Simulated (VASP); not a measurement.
# H6C2O in VASP: a series of runs

H6C2O is run at these levels: PBE+D3(BJ); tasks: single point.

Everything below comes from runs of VASP 6.6.1. Logs are shortened: lines on timing, memory, paths and dates and some standing lists are left out, and cuts for length are marked.

### Step 1. The cell of the first run

The cell holds a disordered packing, 36 atoms: a = 7.529 Å, b = 7.529 Å, c = 7.529 Å, α = 90.00°, β = 90.00°, γ = 90.00°.

### Step 2. Single point, PBE+D3(BJ)

Contents of INCAR:

```
  PREC = Accurate
  ENCUT = 520
  EDIFF = 1E-6
  ISMEAR = -1
  SIGMA = 0.05
  LREAL = Auto
  LASPH = T
  NELM = 120
  ALGO = Normal
  ISIF = 2
  LWAVE = F
  LCHARG = F
  GGA = PE
  IVDW = 12
  NBANDS = 64
  GGA_COMPAT = F
```

Contents of KPOINTS:

```
Automatic mesh
0
Gamma
  1 1 1
```

Contents of POSCAR:

```
H6C2O
1.0
    7.5290720000      0.0000000000      0.0000000000
    0.0000000000      7.5290720000      0.0000000000
    0.0000000000      0.0000000000      7.5290720000
C O H
8 4 24
Direct
    0.3611467655      0.0026032425      0.0897587379
    0.1986699025      0.1276385722      0.0413729607
    0.8567988193      0.0824138752      0.6036334890
    0.6697505350      0.1358201914      0.6768696062
    0.1373077585      0.6404773390      0.6073656886
    0.3024277096      0.5458175988      0.5368656323
    0.9299818092      0.5783581297      0.0642974327
    0.7525761475      0.5535741988      0.1306668338
    0.0402572854      0.0667280111      0.1418767147
    0.6802963234      0.2328839464      0.8456287840
    0.2663010793      0.4921456456      0.3539480032
    0.7197035704      0.3602967271      0.1698084439
   -0.0598612950      0.1561015753      0.1514662099
    0.2443594642      0.2733670232      0.0962801259
    0.1578282157      0.1087119369     -0.0938761112
    0.4129459779     -0.0097621593     -0.0459286350
    0.4459646554      0.0732626810      0.1957346138
    0.3170510257     -0.1327388023      0.1172787297
    0.8118397593      0.2651189947      0.8567988193
    0.6207803565      0.2239054162      0.5733110269
    0.5733774362      0.0223533524      0.7314712889
    0.9686718363      0.0581479364      0.6899655097
    0.8306468579     -0.0620793638      0.5466012279
    0.8947583447      0.1881506778      0.5059720507
    0.3640289268      0.4233855115      0.3090155068
    0.4253246615      0.6307948709      0.5261471799
    0.3043668596      0.4233987934      0.6073789705
    0.1328583390      0.7017332282      0.7612093496
    0.1090971105      0.7560028646      0.5173280319
    0.0223135069      0.5603080964      0.5970855372
    0.6540912346      0.2940468626      0.0636333402
    0.7311259608      0.6343676883      0.2469494248
    0.6433727822      0.5950534143      0.0516398302
    0.9832553069      0.7107516039      0.0382915717
    1.0074415546      0.4811615562      0.1393398815
    0.9243901506      0.5425901094     -0.0703141104
```

Potentials or basis: VASP PAW PBE potentials, release 64 (C, O, H).

The run is started by

```console
cat potpaw_PBE.64/C/POTCAR potpaw_PBE.64/O/POTCAR potpaw_PBE.64/H/POTCAR > POTCAR
mpirun -np 1 vasp_gam > vasp.out
```

OUTCAR:

```text
PREC = Accurate
   ENCUT = 520
   EDIFF = 1E-6
   ISMEAR = -1
   LREAL = Auto
   LASPH = T
   NELM = 120
   ISIF = 2
   GGA = PE
   IVDW = 12
 IVDW          = 12

 ion  position               nearest neighbor table
   1  0.361  0.003  0.090-  18 1.09  16 1.10  17 1.15   2 1.59
   2  0.199  0.128  0.041-  15 1.07  14 1.22   9 1.49   1 1.59
   3  0.857  0.082  0.604-  22 1.08  24 1.12  23 1.19   4 1.56
   4  0.670  0.136  0.677-  20 1.09  21 1.19  10 1.47   3 1.56
   5  0.137  0.640  0.607-  30 1.06  29 1.12  28 1.25   6 1.53
   6  0.302  0.546  0.537-  27 1.06  26 1.13  11 1.46   5 1.53
   7  0.930  0.578  0.064-  36 1.05  34 1.09  35 1.09   8 1.44
   8  0.753  0.554  0.131-  33 1.06  32 1.08   7 1.44  12 1.51
   9  0.040  0.067  0.142-  13 1.01   2 1.49
  10  0.680  0.233  0.846-  19 1.02   4 1.47
  11  0.266  0.492  0.354-  25 0.96   6 1.46
  12  0.720  0.360  0.170-  31 1.06   8 1.51
  13  0.940  0.156  0.151-   9 1.01
  14  0.244  0.273  0.096-   2 1.22
  15  0.158  0.109  0.906-   2 1.07
  16  0.413  0.990  0.954-   1 1.10
  17  0.446  0.073  0.196-   1 1.15
[... 17 lines left out ...]
  35  0.007  0.481  0.139-   7 1.09
  36  0.924  0.543  0.930-   7 1.05

  LATTYP: Found a simple cubic cell.
 ALAT       =     7.5290720000

  Lattice vectors:

 A1 = (   7.5290720000,   0.0000000000,   0.0000000000)
 A2 = (   0.0000000000,   7.5290720000,   0.0000000000)
 A3 = (   0.0000000000,   0.0000000000,   7.5290720000)

Analysis of symmetry for initial positions (statically):
=====================================================================
 Subroutine PRICEL returns:
 Original cell was already a primitive cell.

 Routine SETGRP: Setting up the symmetry group for a
 simple cubic supercell.

 Subroutine GETGRP returns: Found  1 space group operations
 (whereof  1 operations were pure point group operations)
 out of a pool of 48 trial point group operations.

The static configuration has the point symmetry C_1 .

Analysis of symmetry for dynamics (positions and initial velocities):
=====================================================================
 Subroutine PRICEL returns:
 Original cell was already a primitive cell.

 Routine SETGRP: Setting up the symmetry group for a
 simple cubic supercell.

 Subroutine GETGRP returns: Found  1 space group operations
 (whereof  1 operations were pure point group operations)
 out of a pool of 48 trial point group operations.

The dynamic configuration has the point symmetry C_1 .

[... 147 lines left out ...]
   NFREE  =      0    steps in history (QN), initial steepest desc. (CG)
   ISIF   =      2    stress and relaxation
   ISYM   =      2    0-nonsym 1-usesym 2-fastsym
   POTIM  = 0.5000    time-step for ionic-motion
   TEBEG  =    0.0;   TEEND  =   0.0 temperature during run
   PSTRESS=    0.0 pullay stress
   NELECT =      80.0000    total number of electrons
   NUPDOWN=      -1.0000    fix difference up-down
   EMIN   =  10.00;   EMAX   =-10.00  energy-range for DOS
   EFERMI =   0.00;   METHOD = LEGACY
   ISMEAR =    -1;   SIGMA  =   0.05  broadening in eV -4-tet -1-fermi 0-gaus
   EFERMI_NEDOS =   21; number of points for ismear=-14 and -15
   IALGO  =     38    algorithm
   IMIX   =      4    mixing-type and parameters
     AMIX     =   0.40;   BMIX     =  1.00
     AMIX_MAG =   1.60;   BMIX_MAG =  1.00
  volume/ion in A,a.u.               =      11.86        80.01
  Fermi-wavevector in a.u.,A,eV,Ry     =   0.936907  1.770498 11.943135  0.877796
  Thomas-Fermi vector in A             =   2.063965
   LORBIT       =      0    0 simple, 1 ext, 2 COOP (PROOUT), +10 PAW based schemes
   GGA     = PE    functional components
   LHFCALC =     F    Hartree Fock is set to
   AEXX    =    0.0000 exact exchange contribution
   IVDW    =    12    specifies the selected vdW correction
   LEPSILON=     F    determine dielectric tensor
   LRPA    =     F    only Hartree local field effects (RPA)
 non-spin polarized calculation
  energy-cutoff  :      520.00
  volume of cell :      426.80
 maximum number of plane-waves:      5730
 NGX is ok and might be reduce to    54

 number of electron      79.9999992 magnetization

 Free energy of the ion-electron system (eV)
  ---------------------------------------------------
  ext. energy  EPLUGINS =         0.00000000
  ---------------------------------------------------
  free energy    TOTEN  =      -184.90623826 eV

  energy without entropy =     -184.90623826  energy(sigma->0) =     -184.90623826

 E-fermi :  -1.8436     XC(G=0):  -6.1616

 val. band max:       -3.0841520328   @ k =   0.0000   0.0000   0.0000
 cond. band min:       1.3950726127   @ k =   0.0000   0.0000   0.0000
 fundamental gap:      4.4792246455
 Fermi energy:        -1.8436157644

 k-point     1 :       0.0000    0.0000    0.0000
  band No.  band energies     occupation
      1     -22.7676      2.00000
      2     -22.4405      2.00000
      3     -21.5762      2.00000
      4     -21.4845      2.00000
      5     -16.0115      2.00000
      6     -15.6860      2.00000
[... 44 lines left out ...]
     51       4.5516      0.00000
     52       4.7149      0.00000
 [bands above 52 left out]

------------------------ aborting loop because EDIFF is reached ----------------------------------------

 Edisp (eV)   -1.17988

 E8    (eV) :    -0.2561

  FORCE on cell =-STRESS in cart. coord.  units (eV):
  Direction    XX          YY          ZZ          XY          YZ          ZX
  --------------------------------------------------------------------------------------
  -------------------------------------------------------------------------------------
  Total      -4.51475   -11.03651    -2.51946    -4.75929    -1.97838     1.11420
  in kB     -16.94807   -41.43031    -9.45786   -17.86606    -7.42670     4.18261
  external pressure =      -22.61 kB  Pullay stress =        0.00 kB

 VOLUME and BASIS-vectors are now :
 -----------------------------------------------------------------------------
  energy-cutoff  :      520.00
  volume of cell :      426.80
      direct lattice vectors                 reciprocal lattice vectors
     7.529072000  0.000000000  0.000000000     0.132818493  0.000000000  0.000000000
     0.000000000  7.529072000  0.000000000     0.000000000  0.132818493  0.000000000
     0.000000000  0.000000000  7.529072000     0.000000000  0.000000000  0.132818493

 POSITION                                       TOTAL-FORCE (eV/Angst)
 -----------------------------------------------------------------------------------
      2.71910      0.01960      0.67580        -1.089338      1.598085     -0.546124
      1.49580      0.96100      0.31150        -0.009551      0.729093      3.718759
      6.45090      0.62050      4.54480        -1.810504     -1.726203     -1.259526
      5.04260      1.02260      5.09620         0.120688     -1.428078      2.095876
      1.03380      4.82220      4.57290         0.506092      3.205087      1.319723
      2.27700      4.10950      4.04210        -0.365510      0.612947     -0.998592
[... 28 lines left out ...]
      0.05603      3.62270      1.04910         0.878002      0.583767     -0.051046
      6.95980      4.08520      6.99967         0.250312     -1.364499     -1.928396
 -----------------------------------------------------------------------------------
    total drift:                               -0.004320     -0.010855      0.015300

  FREE ENERGIE OF THE ION-ELECTRON SYSTEM (eV)
  ---------------------------------------------------
  free  energy   TOTEN  =      -186.0861223892 eV

  energy  without entropy=     -186.0861223891  energy(sigma->0) =     -186.08612239
```

OSZICAR:

```text
N       E                     dE             d eps       ncg     rms          rms(c)
DAV:   1     0.504731234469E+03    0.50473E+03   -0.39004E+04   128   0.109E+03
DAV:   2    -0.138293933644E+03   -0.64303E+03   -0.61382E+03   176   0.248E+02
DAV:   3    -0.201760814375E+03   -0.63467E+02   -0.62966E+02   168   0.831E+01
DAV:   4    -0.203197804972E+03   -0.14370E+01   -0.14334E+01   160   0.141E+01
DAV:   5    -0.203235544067E+03   -0.37739E-01   -0.37710E-01   168   0.211E+00    0.231E+01
DAV:   6    -0.187538411487E+03    0.15697E+02   -0.29905E+01   160   0.182E+01    0.112E+01
DAV:   7    -0.185339541222E+03    0.21989E+01   -0.46074E+00   160   0.777E+00    0.590E+00
DAV:   8    -0.184912656698E+03    0.42688E+00   -0.10538E+00   168   0.421E+00    0.123E+00
DAV:   9    -0.184896626440E+03    0.16030E-01   -0.13329E-01   176   0.168E+00    0.553E-01
DAV:  10    -0.184904366581E+03   -0.77401E-02   -0.30416E-02   144   0.693E-01    0.246E-01
DAV:  11    -0.184905789408E+03   -0.14228E-02   -0.39367E-03   152   0.300E-01    0.142E-01
DAV:  12    -0.184906284269E+03   -0.49486E-03   -0.25380E-03   144   0.272E-01    0.473E-02
DAV:  13    -0.184906268824E+03    0.15445E-04   -0.75536E-04   168   0.121E-01    0.379E-02
DAV:  14    -0.184906245571E+03    0.23253E-04   -0.19322E-04   144   0.665E-02    0.178E-02
DAV:  15    -0.184906238355E+03    0.72155E-05   -0.36001E-05   160   0.323E-02    0.671E-03
DAV:  16    -0.184906238584E+03   -0.22881E-06   -0.11105E-05   168   0.144E-02    0.375E-03
DAV:  17    -0.184906238262E+03    0.32178E-06   -0.17196E-06   120   0.644E-03
   1 F= -.18608612E+03 E0= -.18608612E+03  d E =-.433802E-10
```

Wall time 1.9 min (1 thread of Intel Xeon 8481C, shared host); peak memory 0.38 GiB.

Results:

| Quantity | Value |
| --- | --- |
| Free energy | -186.0861 eV |
| Pressure | -2.3 GPa |
| Largest force | 3.790 eV/Å |
| Band gap on the k mesh | 4.48 eV |
| Dispersion energy per atom | -0.033 eV |

Forces in eV/Å, atoms in the order of the input:
```
C   -1.089  1.598 -0.546
C   -0.010  0.729  3.719
C   -1.811 -1.726 -1.260
C    0.121 -1.428  2.096
C    0.506  3.205  1.320
C   -0.366  0.613 -0.999
C    1.208 -0.205 -0.857
C   -2.137 -1.086  1.274
O   -0.194  0.781  0.205
O    2.512  0.997 -0.339
O   -1.008  0.688  0.041
O   -0.862 -0.295 -1.023
H    1.345 -0.489 -0.324
H   -1.116 -2.087 -1.663
H    0.335  0.670 -1.047
H    1.297  0.117  0.342
H   -0.572 -1.280 -1.275
H   -0.120 -0.028  0.686
H   -1.934 -0.241  0.029
H   -0.953 -0.044 -0.058
H    1.336  1.167 -1.881
H    0.100  0.149  1.008
H    0.659  2.159 -0.071
H   -0.021 -1.041  0.097
H    0.665 -0.237  0.044
H   -0.571 -0.582  0.917
H    1.172 -0.873  1.064
H    0.711 -1.337 -2.881
H    0.149 -0.308  0.501
H   -1.007 -1.136 -0.055
H    1.280  1.689  1.621
H   -0.063 -0.231  1.306
H   -0.736  0.407 -1.348
H    0.044  0.468  1.335
H    0.878  0.584 -0.051
H    0.250 -1.364 -1.928
```

Caveat: the k points lie up to 0.83 Å⁻¹ apart; the atoms stand as in a frame of molecular dynamics.

(Continued in part 2 of 2.)
